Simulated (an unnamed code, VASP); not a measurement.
**P: VASP beside the unnamed code**

```
P
1.0
     3.18584    0.00000    0.00000
     0.00000   33.82851    0.00000
     0.00000    0.00000    4.30380
P
4
Direct
  0.00000 0.96843 0.57591
  0.00000 0.03157 0.42409
  0.50000 0.03157 0.07591
  0.50000 0.96843 0.92409
```

Change from the starting cell: equal strain along all axes, cell held, atoms relaxed: -3.0 %.

Alike in both runs: functional PBEsol; k mesh 8 × 1 × 6; occupations gaussian, width 0.02 eV; no spin polarisation.

The unnamed code relaxed the structure, and its values are those at the end. VASP's run is a single point on that final structure, the one shown.

```csv
,VASP,unnamed code
version,VASP 6.6.1,unnamed code
potentials or method,"VASP PAW PBE potentials, release 64 (P)","scalar-relativistic, plane waves, PAW"
plane-wave cutoff (eV),520,420
valence electrons in the cell,20,20
```

```tsv
	VASP	unnamed code	unnamed code less VASP
gap on the k mesh at the Fermi level (eV)	0.37	0.36	-0.015
least direct gap on the mesh (eV)	0.37	0.36	-0.015
rms of the force components (eV/Å)	0.015	0.003	-0.0117
```

VASP's potentials were made for PBE, not for PBEsol. The unnamed code's warnings: stress scf threshold loose.

Cost of the runs:

|  | VASP | unnamed code |
| --- | --- | --- |
| wall time | not given | 45 s |
| run on | 1 core | 1 thread |
| processor | virtual AMD Turin | Intel Xeon Platinum 8259CL (Skylake/Cascade Lake) |
| launch command | `mpirun -np 1 vasp_std > vasp.out` | `dft run input.yaml --threads 1 --pin off --max-ram 2560MiB --backend cpu --events-out ev --progress --plain --runs-dir out` |

Each run was timed once on a shared host, so it is rough. The unnamed code's time covers its whole relaxation, of 4 steps. The unnamed code was a development build. These times show the scale of the cost.
